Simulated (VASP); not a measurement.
GaSb, 2 atoms in the cell. It takes space group Imm2 (No. 44, orthorhombic). The conventional cell has a = 4.282 Å, b = 4.390 Å, c = 6.132 Å, α = 90.00°, β = 90.00°, γ = 90.00°. Ga (site symmetry mm2) has 4 Sb at 2.64 to 2.67 Å within 3.5 Å. Sb (site symmetry mm2) has 4 Ga at 2.64 to 2.67 Å within 3.5 Å.  This cell differs from its parent crystal: shear xy strain +2.5%.

- Program: VASP 6.6.1
- Task: single point
- Functional: PBE
- Potentials or basis: VASP PAW PBE potentials, release 64 (Ga_d, Sb)
- Cutoff: 520 eV
- k mesh: 8 × 8 × 8
- Occupations: fermi-dirac, width 0.02 eV
- Spin: no spin polarisation
- Dipole correction: no
- Further INCAR settings: ALGO = Normal; EDIFF = 1e-07; NBANDS = 16

Potentials or basis: VASP PAW PBE potentials, release 64 (Ga_d, Sb).

Command:

```sh
$ cat potpaw_PBE.64/Ga_d/POTCAR potpaw_PBE.64/Sb/POTCAR > POTCAR
$ mpirun -np 1 vasp_std > vasp.out
```

Hardware: 1 thread of AMD EPYC 7R43 64-Core Processor (Zen 3) (shared host).

**Question.** How long does it take, and how much memory?

**Answer.** Wall time 81 s on 1 thread of AMD EPYC 7R43 64-Core Processor (Zen 3), with other jobs on the host, peak memory 0.21 GiB. Counts: scf iterations 13, k points 95.
